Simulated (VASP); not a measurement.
Wanted: the native input for a VASP 6.6.1 run.

- Task: single point
- Functional: PBEsol
- Potentials or basis: VASP PAW PBE potentials, release 64 (Li_sv, Pd, F)
- Cutoff: 520 eV
- k mesh: 8 × 8 × 4
- Occupations: fermi-dirac, width 0.03 eV
- Spin: no spin polarisation
- Dipole correction: no
- Further INCAR settings: ALGO = Normal; EDIFF = 1e-07; NBANDS = 45

The structure of LiPdF3 lies in POSCAR:

```
LiPdF3
1.0
    1.7119155812     -4.5713309161      0.0000000000
    1.7119155812      4.5713309161      0.0000000000
    0.0000000000      0.0000000000      9.1305075326
Li Pd F
2 2 6
Direct
    0.4161348405      0.5838651595      0.7500000000
    0.5838651595      0.4161348405      0.2500000000
    0.0000000000      0.0000000000      0.0000000000
    0.0000000000      0.0000000000      0.5000000000
    1.0050278650     -0.0050278650      0.7500000000
   -0.0050278650      1.0050278650      0.2500000000
    0.3744590224      0.6255409776     -0.0477574851
    0.6255409776      0.3744590224      1.0477574851
    0.3744590224      0.6255409776      0.5477574851
    0.6255409776      0.3744590224      0.4522425149
```

The input as run:

INCAR

```
SYSTEM = LiPdF3
  ALGO = Normal
  EDIFF = 1E-7
  ENCUT = 520
  GGA = PS
  ISIF = 2
  ISMEAR = -1
  LASPH = .True.
  LCHARG = .False.
  LREAL = .False.
  LWAVE = .False.
  NBANDS = 45
  NELM = 100
  PREC = Accurate
  SIGMA = 0.03
```

KPOINTS

```
k-points
0
Gamma
  8 8 4
  0 0 0
```

Potentials or basis: VASP PAW PBE potentials, release 64 (Li_sv, Pd, F).

Launch:

```bash
$ cat potpaw_PBE.64/Li_sv/POTCAR potpaw_PBE.64/Pd/POTCAR potpaw_PBE.64/F/POTCAR > POTCAR
$ mpirun -np 1 vasp_std > vasp.out
```

Results of the run:

```
Largest force          : 0.020 eV/Å
Band gap on the k mesh : zero (bands 34 and 35 overlap by 0.99 eV)
```

Caveat: the PAW data sets were made with another functional, which shifts forces and pressure a little.

Run time: 12 min on 1 thread of Intel Xeon 8481C (shared host), peak memory 0.5 GiB.
